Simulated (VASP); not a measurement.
TiC12:

```
Ti C
1.0
     4.25395    0.00000    0.00000
    -2.12697    3.68403    0.00000
     0.00000    0.00000    7.59041
Ti C
1 12
Direct
  0.00000 0.00000 0.00000
  0.00000 0.66667 0.73517
  0.66667 0.00000 0.73517
  0.33333 0.33333 0.73517
  0.66667 0.66667 0.73517
  0.33333 0.00000 0.73517
  0.00000 0.33333 0.73517
  0.00000 0.66667 0.26483
  0.66667 0.00000 0.26483
  0.33333 0.33333 0.26483
  0.66667 0.66667 0.26483
  0.33333 0.00000 0.26483
  0.00000 0.33333 0.26483
```

- Program: VASP 6.6.1
- Task: relaxation of cell and atoms
- Functional: PBE
- Dispersion: D3(BJ)
- Potentials or basis: VASP PAW PBE potentials, release 64 (Ti_sv, C)
- Cutoff: 600 eV
- k mesh: 6 × 6 × 2
- Occupations: gaussian, width 0.1 eV
- Spin: no spin polarisation

At the start: pressure 4.2 GPa; volume 9.15 Å³/atom.

**Question.** Where does the relaxation end?

**Answer.** Over 9 steps the energy falls by 24.8 meV/atom and the volume is 8.78 Å³/atom (-4.1 %); space group P6/mmm (No. 191, to 0.1 Å) before and after.

Step by step:
```
step  energy change (eV)  largest force (eV/Å)  pressure (GPa)  volume (Å³)
   1              0.0000                0.3924            4.22       118.95
   2              0.1033                0.9534          -13.38       123.05
   3             -0.1336                0.3497           -3.83       120.69
   4             -0.2385                0.4373           -4.78       118.45
   5             -0.2421                0.5744           -4.91       118.01
   6             -0.3031                0.2944           -2.49       115.95
   7             -0.3220                0.0526           -0.12       114.14
   8             -0.3220                0.0468           -0.01       114.06
   9             -0.3223                0.0349           -0.10       114.10
```

Final structure:
```yaml
crystal:
  lattice:
    - [4.30333, 0.00000, 0.00000]
    - [-2.15166, 3.72679, 0.00000]
    - [0.00000, 0.00000, 7.11456]
  atoms:
    - { symbol: Ti, position: [0.00000, 0.00000, 0.00000] }
    - { symbol: C, position: [0.00000, 0.66749, 0.73839] }
    - { symbol: C, position: [0.66749, 0.00000, 0.73839] }
    - { symbol: C, position: [0.33251, 0.33251, 0.73839] }
    - { symbol: C, position: [0.66749, 0.66749, 0.73839] }
    - { symbol: C, position: [0.33251, 0.00000, 0.73839] }
    - { symbol: C, position: [0.00000, 0.33251, 0.73839] }
    - { symbol: C, position: [0.00000, 0.66749, 0.26161] }
    - { symbol: C, position: [0.66749, 0.00000, 0.26161] }
    - { symbol: C, position: [0.33251, 0.33251, 0.26161] }
    - { symbol: C, position: [0.66749, 0.66749, 0.26161] }
    - { symbol: C, position: [0.33251, 0.00000, 0.26161] }
    - { symbol: C, position: [0.00000, 0.33251, 0.26161] }
```

Caveat: the k points lie up to 0.44 Å⁻¹ apart in the final cell, too coarse for converged energies and pressures of a metal.

Timing: the PBE+D3(BJ) cell relaxation behind this (13 atoms in its input) took 4.4 min of wall time on one MPI rank of Intel Xeon 6975P-C (Granite Rapids). Launch command: `mpirun -np 1 vasp_std > vasp.out`. The host was shared, so the time is rough.
